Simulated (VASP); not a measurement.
# Al3Si2N3 (P3m1) in VASP: single point with PBE

Aim: the single point of Al3Si2N3 with PBE.

Everything below comes from runs of VASP 6.6.1. Logs are shortened: lines on timing, memory, paths and dates and some standing lists are left out, and cuts for length are marked.

## Step 1: The cell of the first run

The structure is trigonal, space group P3m1 (No. 156). The conventional cell has a = 3.228 Å, b = 3.228 Å, c = 11.167 Å, α = 90.00°, β = 90.00°, γ = 120.00°. Within 2.5 Å of Al (site symmetry 3m) lie 4 N at 1.90 to 1.95 Å. Within 2.6 Å of Al (site symmetry 3m) lie 3 N at 1.96 Å and 1 Si at 2.50 Å. Al (site symmetry 3m) has 4 N at 1.90 to 1.96 Å within 2.5 Å. Si (site symmetry 3m) has 3 Si at 2.26 Å and 1 Al at 2.50 Å within 3.0 Å. Within 2.4 Å of Si (site symmetry 3m) lie 1 N at 1.84 Å and 3 Si at 2.26 Å. Within 2.4 Å of N (site symmetry 3m) lie 1 Si at 1.84 Å and 3 Al at 1.95 Å. N (site symmetry 3m) has 4 Al at 1.90 to 1.96 Å within 2.5 Å. N (site symmetry 3m) has 4 Al at 1.90 to 1.96 Å within 2.5 Å.

## Step 2: Single point, PBE

Input file INCAR:

```
SYSTEM = Al3Si2N3
PREC = Accurate ; ENCUT = 600
EDIFF = 1E-6 ; ISMEAR = 0
SIGMA = 0.1 ; LREAL = .False.
LASPH = .True. ; NELM = 120
ALGO = Normal ; ISIF = 2
LWAVE = .False. ; LCHARG = .False.
GGA = PE ; NBANDS = 26
GGA_COMPAT = .False.
```

Input file KPOINTS:

```
Automatic mesh
0
Gamma
  6 6 2
  0 0 0
```

Input file POSCAR:

```
Al3Si2N3
1.0
    3.2280840906      0.0000000000      0.0000000000
   -1.6140420453      2.7956028280      0.0000000000
    0.0000000000      0.0000000000     11.1674326501
Al Si N
3 2 3
Direct
    0.3333333333      0.6666666667      0.5141273243
    0.3333333333      0.6666666667      0.9604880295
    0.6666666667      0.3333333333      0.7373667767
    0.3333333333      0.6666666667      0.1843039090
    0.6666666667      0.3333333333      0.2985835018
    0.6666666667      0.3333333333      0.4634881497
    0.6666666667      0.3333333333      0.9075824788
    0.3333333333      0.6666666667      0.6840598302
```

Potentials or basis: VASP PAW PBE potentials, release 64 (Al, Si, N).

The run is started by

```bash
> cat potpaw_PBE.64/Al/POTCAR potpaw_PBE.64/Si/POTCAR potpaw_PBE.64/N/POTCAR > POTCAR
> mpirun -np 1 vasp_std > vasp.out
```

OUTCAR:

```text
SYSTEM = Al3Si2N3
   PREC = Accurate
   ENCUT = 600
   EDIFF = 1E-6
   ISMEAR = 0
   LREAL = .False.
   LASPH = .True.
   NELM = 120
   ISIF = 2
   GGA = PE

 ion  position               nearest neighbor table
   1  0.333  0.667  0.514-   8 1.90   6 1.95   6 1.95   6 1.95   5 3.04   5 3.04   5 3.04   3 3.11
                             3 3.11   3 3.11
   2  0.333  0.667  0.960-   7 1.96   7 1.96   7 1.96   4 2.50   3 3.11   3 3.11   3 3.11
   3  0.667  0.333  0.737-   7 1.90   8 1.96   8 1.96   8 1.96   2 3.11   2 3.11   2 3.11   1 3.11
                             1 3.11   1 3.11
   4  0.333  0.667  0.184-   5 2.26   5 2.26   5 2.26   2 2.50
   5  0.667  0.333  0.299-   6 1.84   4 2.26   4 2.26   4 2.26   1 3.04   1 3.04   1 3.04
   6  0.667  0.333  0.463-   5 1.84   1 1.95   1 1.95   1 1.95
   7  0.667  0.333  0.908-   3 1.90   2 1.96   2 1.96   2 1.96
   8  0.333  0.667  0.684-   1 1.90   3 1.96   3 1.96   3 1.96

  LATTYP: Found a hexagonal cell.
 ALAT       =     3.2280840906
 C/A-ratio  =     3.4594615062

  Lattice vectors:

 A1 = (   3.2280840906,   0.0000000000,   0.0000000000)
 A2 = (  -1.6140420453,   2.7956028280,   0.0000000000)
 A3 = (   0.0000000000,   0.0000000000,  11.1674326501)

Analysis of symmetry for initial positions (statically):
=====================================================================
 Subroutine PRICEL returns:
 Original cell was already a primitive cell.

 Routine SETGRP: Setting up the symmetry group for a
 hexagonal supercell.

 Subroutine GETGRP returns: Found  6 space group operations
 (whereof  6 operations were pure point group operations)
 out of a pool of 24 trial point group operations.

The static configuration has the point symmetry C_3v.

Analysis of symmetry for dynamics (positions and initial velocities):
=====================================================================
 Subroutine PRICEL returns:
 Original cell was already a primitive cell.

 Routine SETGRP: Setting up the symmetry group for a
 hexagonal supercell.

 Subroutine GETGRP returns: Found  6 space group operations
 (whereof  6 operations were pure point group operations)
 out of a pool of 24 trial point group operations.

The dynamic configuration has the point symmetry C_3v.

 Subroutine INISYM returns: Found  6 space group operations
 (whereof  6 operations are pure point group operations),
 and found     1 'primitive' translations

----------------------------------------------------------------------------------------

                                     Primitive cell

  volume of cell :     100.7798

  direct lattice vectors                    reciprocal lattice vectors
     3.228084091  0.000000000  0.000000000     0.309781273  0.178852302  0.000000000
    -1.614042045  2.795602828  0.000000000     0.000000000  0.357704603  0.000000000
     0.000000000  0.000000000 11.167432650     0.000000000  0.000000000  0.089546096

  length of vectors
     3.228084091  3.228084091 11.167432650     0.357704603  0.357704603  0.089546096

  position of ions in fractional coordinates (direct lattice)
     0.333333333  0.666666667  0.514127324
     0.333333333  0.666666667  0.960488029
     0.666666667  0.333333333  0.737366777
     0.333333333  0.666666667  0.184303909
     0.666666667  0.333333333  0.298583502
     0.666666667  0.333333333  0.463488150
     0.666666667  0.333333333  0.907582479
     0.333333333  0.666666667  0.684059830

  ion indices of the primitive-cell ions
   primitive index   ion index
                 1           1
                 2           2
                 3           3
                 4           4
                 5           5
                 6           6
                 7           7
                 8           8

----------------------------------------------------------------------------------------

 KPOINTS: Automatic mesh

Automatic generation of k-mesh.
 Grid dimensions read from file:
 generate k-points for:    6    6    2

 Generating k-lattice:

  Cartesian coordinates                     Fractional coordinates (reciprocal lattice)
     0.051630212  0.029808717  0.000000000     0.166666667 -0.000000000  0.000000000
     0.000000000  0.059617434  0.000000000     0.000000000  0.166666667  0.000000000
     0.000000000  0.000000000  0.044773048     0.000000000  0.000000000  0.500000000

  Length of vectors
     0.059617434  0.059617434  0.044773048

  Shift w.r.t. Gamma in fractional coordinates (k-lattice)
     0.000000000  0.000000000  0.000000000

 Subroutine IBZKPT returns following result:
 ===========================================

 Found     14 irreducible k-points:

 Following reciprocal coordinates:
            Coordinates               Weight
  0.000000  0.000000  0.000000      1.000000
  0.166667  0.000000  0.000000      6.000000
  0.333333  0.000000  0.000000      6.000000
  0.500000  0.000000  0.000000      3.000000
  0.166667  0.166667  0.000000      6.000000
  0.333333  0.166667  0.000000     12.000000
  0.333333  0.333333  0.000000      2.000000
  0.000000  0.000000  0.500000      1.000000
  0.166667  0.000000  0.500000      6.000000
  0.333333  0.000000  0.500000      6.000000
  0.500000  0.000000  0.500000      3.000000
  0.166667  0.166667  0.500000      6.000000
  0.333333  0.166667  0.500000     12.000000
  0.333333  0.333333  0.500000      2.000000
   k-points           NKPTS =     14   k-points in BZ     NKDIM =     14   number of bands    NBANDS=     26
   number of dos      NEDOS =    301   number of ions     NIONS =      8
   total plane-waves  NPLWV =  70560
   dimension x,y,z NGX =    28 NGY =   28 NGZ =   90
   dimension x,y,z NGXF=    56 NGYF=   56 NGZF=  180
   ions per type =               3   2   3
   NGX,Y,Z   is equivalent  to a cutoff of  14.42, 14.42, 13.40 a.u.
   NGXF,Y,Z  is equivalent  to a cutoff of  28.84, 28.84, 26.80 a.u.
 SYSTEM =  Al3Si2N3
   PREC   = accura    normal or accurate (medium, high low for compatibility)
   ISTART =      0    job   : 0-new  1-cont  2-samecut
   ICHARG =      2    charge: 1-file 2-atom 10-const
   ISPIN  =      1    spin polarized calculation?
   LNONCOLLINEAR =      F non collinear calculations
   LSORBIT =      F    spin-orbit coupling
   LASPH  =      T    aspherical Exc in radial PAW
   ENCUT  =  600.0 eV  44.10 Ry    6.64 a.u.   6.45  6.45 22.30*2*pi/ulx,y,z
   NELM   =    120;   NELMIN=  2; NELMDL= -5     # of ELM steps
   EDIFF  = 0.1E-05   stopping-criterion for ELM
   LREAL  =      F    real-space projection
   EDIFFG = 0.1E-04   stopping-criterion for IOM
   NSW    =      0    number of steps for IOM
   IBRION =     -1    ionic relax: 0-MD 1-quasi-New 2-CG
   NFREE  =      0    steps in history (QN), initial steepest desc. (CG)
   ISIF   =      2    stress and relaxation
   ISYM   =      2    0-nonsym 1-usesym 2-fastsym
   POTIM  = 0.5000    time-step for ionic-motion
   TEBEG  =    0.0;   TEEND  =   0.0 temperature during run
   PSTRESS=    0.0 pullay stress
   NELECT =      32.0000    total number of electrons
   NUPDOWN=      -1.0000    fix difference up-down
   EMIN   =  10.00;   EMAX   =-10.00  energy-range for DOS
   EFERMI =   0.00;   METHOD = LEGACY
   ISMEAR =     0;   SIGMA  =   0.10  broadening in eV -4-tet -1-fermi 0-gaus
   EFERMI_NEDOS =   21; number of points for ismear=-14 and -15
   IALGO  =     38    algorithm
   IMIX   =      4    mixing-type and parameters
     AMIX     =   0.40;   BMIX     =  1.00
     AMIX_MAG =   1.60;   BMIX_MAG =  1.00
  volume/ion in A,a.u.               =      12.60        85.01
  Fermi-wavevector in a.u.,A,eV,Ry     =   1.116864  2.110567 16.971704  1.247385
  Thomas-Fermi vector in A             =   2.253482
   LORBIT       =      0    0 simple, 1 ext, 2 COOP (PROOUT), +10 PAW based schemes
   GGA     = PE    functional components
   LHFCALC =     F    Hartree Fock is set to
   AEXX    =    0.0000 exact exchange contribution
   IVDW    =     0    specifies the selected vdW correction
   LEPSILON=     F    determine dielectric tensor
   LRPA    =     F    only Hartree local field effects (RPA)
 non-spin polarized calculation
 Gauss-broadening in eV      SIGMA  =   0.10
  energy-cutoff  :      600.00
  volume of cell :      100.78
 maximum number of plane-waves:      3404
 NGX is ok and might be reduce to    28

 number of electron      31.9999998 magnetization

 Free energy of the ion-electron system (eV)
  ---------------------------------------------------
  ext. energy  EPLUGINS =         0.00000000
  ---------------------------------------------------
  free energy    TOTEN  =       -53.19871076 eV

  energy without entropy =      -53.18365335  energy(sigma->0) =      -53.19118206

 E-fermi :   9.0838     XC(G=0): -10.5134

 val. band max:        9.0836188418   @ k =   0.1667   0.0000   0.0000
 cond. band min:       9.1567246350   @ k =   0.3333   0.1667   0.5000
 fundamental gap:      0.0731057932
 Fermi energy:         9.0838068204

 k-point     1 :       0.0000    0.0000    0.0000
  band No.  band energies     occupation
      1      -9.7071      2.00000
      2      -8.7204      2.00000
      3      -7.7703      2.00000
      4      -4.2613      2.00000
      5      -0.5344      2.00000
      6       1.7508      2.00000
[... 18 lines left out ...]
     25      15.4913      0.00000
     26      15.8092      0.00000

 k-point     2 :       0.1667    0.0000    0.0000
  band No.  band energies     occupation
      1      -9.4352      2.00000
      2      -8.4593      2.00000
      3      -7.5664      2.00000
      4      -3.8028      2.00000
      5      -0.1706      2.00000
      6       1.7786      2.00000
[... 18 lines left out ...]
     25      14.7019      0.00000
     26      15.4747      0.00000

 k-point     3 :       0.3333    0.0000    0.0000
  band No.  band energies     occupation
      1      -8.7875      2.00000
      2      -7.8352      2.00000
      3      -7.1419      2.00000
      4      -2.4838      2.00000
      5       0.2823      2.00000
      6       0.7725      2.00000
[... 18 lines left out ...]
     25      14.6920      0.00000
     26      15.2425      0.00000

 k-point     4 :       0.5000    0.0000    0.0000
  band No.  band energies     occupation
      1      -8.3807      2.00000
      2      -7.4270      2.00000
      3      -6.9543      2.00000
      4      -1.0878      2.00000
      5      -0.3961      2.00000
      6       0.2581      2.00000
[... 18 lines left out ...]
     25      14.5618      0.00000
     26      15.2943      0.00000

 k-point     5 :       0.1667    0.1667    0.0000
  band No.  band energies     occupation
      1      -8.9693      2.00000
      2      -8.0111      2.00000
      3      -7.2477      2.00000
      4      -2.9079      2.00000
      5       0.3952      2.00000
      6       1.1690      2.00000
[... 18 lines left out ...]
     25      14.7167      0.00000
     26      14.9537      0.00000

 k-point     6 :       0.3333    0.1667    0.0000
  band No.  band energies     occupation
      1      -8.4004      2.00000
      2      -7.4479      2.00000
      3      -6.9437      2.00000
      4      -1.3090      2.00000
      5      -0.0051      2.00000
      6       0.5686      2.00000
[... 137 lines left out ...]
 k-point    11 :       0.5000    0.0000    0.5000
  band No.  band energies     occupation
      1      -8.3806      2.00000
      2      -7.4277      2.00000
      3      -6.9538      2.00000
      4      -1.0626      2.00000
      5      -0.4027      2.00000
      6       0.0177      2.00000
[... 18 lines left out ...]
     25      14.2322      0.00000
     26      14.4540      0.00000

 k-point    12 :       0.1667    0.1667    0.5000
  band No.  band energies     occupation
      1      -8.9683      2.00000
      2      -8.0162      2.00000
      3      -7.2421      2.00000
      4      -2.9166      2.00000
      5       0.4732      2.00000
      6       0.8934      2.00000
[... 18 lines left out ...]
     25      14.5317      0.00000
     26      14.8235      0.00000

 k-point    13 :       0.3333    0.1667    0.5000
  band No.  band energies     occupation
      1      -8.4002      2.00000
      2      -7.4488      2.00000
      3      -6.9430      2.00000
      4      -1.2942      2.00000
      5      -0.0138      2.00000
      6       0.4368      2.00000
[... 18 lines left out ...]
     25      14.6256      0.00000
     26      15.0203      0.00000

 k-point    14 :       0.3333    0.3333    0.5000
  band No.  band energies     occupation
      1      -8.1956      2.00000
      2      -7.2253      2.00000
      3      -6.8603      2.00000
      4      -0.0798      2.00000
      5       0.0722      2.00000
      6       0.6931      2.00000
[... 18 lines left out ...]
     25      15.3866      0.00000
     26      15.4354      0.00000

------------------------ aborting loop because EDIFF is reached ----------------------------------------

  FORCE on cell =-STRESS in cart. coord.  units (eV):
  Direction    XX          YY          ZZ          XY          YZ          ZX
  --------------------------------------------------------------------------------------
  -------------------------------------------------------------------------------------
  Total       -0.3121992     -0.3121992      0.0624394      0.0000000      0.0000000      0.0000000
  in kB       -4.9632789     -4.9632789      0.9926495      0.0000000      0.0000000      0.0000000
  external PRESSURE =      -2.9779694 kB  Pullay stress =       0.0000000 kB

 VOLUME and BASIS-vectors are now :
 -----------------------------------------------------------------------------
  energy-cutoff  :      600.00
  volume of cell :      100.78
      direct lattice vectors                 reciprocal lattice vectors
     3.228084091  0.000000000  0.000000000     0.309781273  0.178852302  0.000000000
    -1.614042045  2.795602828  0.000000000     0.000000000  0.357704603  0.000000000
     0.000000000  0.000000000 11.167432650     0.000000000  0.000000000  0.089546096

 POSITION                                       TOTAL-FORCE (eV/Angst)
 -----------------------------------------------------------------------------------
     -0.00000      1.86374      5.74148         0.000000     -0.000000      0.025984
     -0.00000      1.86374     10.72619        -0.000000      0.000000     -0.025415
      1.61404      0.93187      8.23449        -0.000000      0.000000     -0.006369
     -0.00000      1.86374      2.05820        -0.000000     -0.000000     -0.031850
      1.61404      0.93187      3.33441        -0.000000      0.000000      0.088783
      1.61404      0.93187      5.17597        -0.000000      0.000000     -0.055439
      1.61404      0.93187     10.13537        -0.000000      0.000000      0.003601
     -0.00000      1.86374      7.63919         0.000000     -0.000000      0.000706
 -----------------------------------------------------------------------------------
    total drift:                               -0.000000      0.000000     -0.000457

  FREE ENERGIE OF THE ION-ELECTRON SYSTEM (eV)
  ---------------------------------------------------
  free  energy   TOTEN  =       -53.1987107597 eV

  energy  without entropy=      -53.1836533549  energy(sigma->0) =      -53.19118206
```

Run time: 54 s. Hardware: 1 thread of Intel Xeon 8481C, shared host; peak memory 0.26 GiB.

Results:

```
Free energy            : -53.1987 eV
Pressure               : -0.3 GPa
Largest force          : 0.089 eV/Å
Band gap on the k mesh : zero (bands 16 and 17 overlap by 1.98 eV)
```

Forces in eV/Å, atoms in the order of the input:
```
Al   0.000  0.000  0.026
Al   0.000  0.000 -0.025
Al   0.000  0.000 -0.006
Si   0.000  0.000 -0.032
Si   0.000  0.000  0.089
N    0.000  0.000 -0.055
N    0.000  0.000  0.004
N    0.000  0.000  0.001
```

Stress tensor (GPa, compression positive):
```
-0.50  0.00  0.00
 0.00 -0.50  0.00
 0.00  0.00  0.10
```

Caveat: the k points lie up to 0.37 Å⁻¹ apart, too coarse for converged energies and pressures of a metal.

The gap in the log of VASP goes by the Fermi energy; the results here count the filled bands.